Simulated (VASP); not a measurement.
A run of VASP 6.6.1 is set up as follows.

The input INCAR:

```
ALGO = Normal
EDIFF = 1E-6
ENCUT = 600
GGA = PE
GGA_COMPAT = False
ISIF = 2
ISMEAR = 1
ISPIN = 2
LASPH = True
LCHARG = False
LMAXMIX = 4
LORBIT = 11
LREAL = False
LWAVE = False
MAGMOM = 2.02 -2.02
NBANDS = 20
NELM = 200
PREC = Accurate
SIGMA = 0.1
```

The input KPOINTS:

```
k-points
0
Gamma
  7 7 4
```

Contents of POSCAR:

```
Co
1.0
    2.5000000000      0.0000000000      0.0000000000
   -1.2500000000      2.1650640000      0.0000000000
    0.0000000000      0.0000000000      4.0400000000
Co
2
Direct
    0.3333333000      0.6666667000      0.2500000000
    0.6666667000      0.3333333000      0.7500000000
```

Potentials or basis: VASP PAW PBE potentials, release 64 (Co).

Launch:

```sh
$ cat potpaw_PBE.64/Co/POTCAR > POTCAR
$ mpirun -np 1 vasp_std > vasp.out
```

Predict the site moments.

Co +0.65, -0.65 μB.

Estimate the band gap on the k mesh.

zero (filled and empty bands overlap).

Predict the net moment.

0.00 μB per cell.

Estimate the pressure.

-11.4 GPa.

Stress tensor (GPa, compression positive):
```
-10.95   0.00   0.00
  0.00 -10.95   0.00
  0.00   0.00 -12.22
```

Caveat: the k points lie up to 0.41 Å⁻¹ apart, too coarse for converged energies and pressures of a metal; the antiferromagnetic order is the one typed at the start, and another may lie lower.

Time and hardware: the PBE single point behind this (2 atoms in its input) took 5 min of wall time on one MPI rank of Intel Xeon 8481C. The host was shared, so the time is rough.
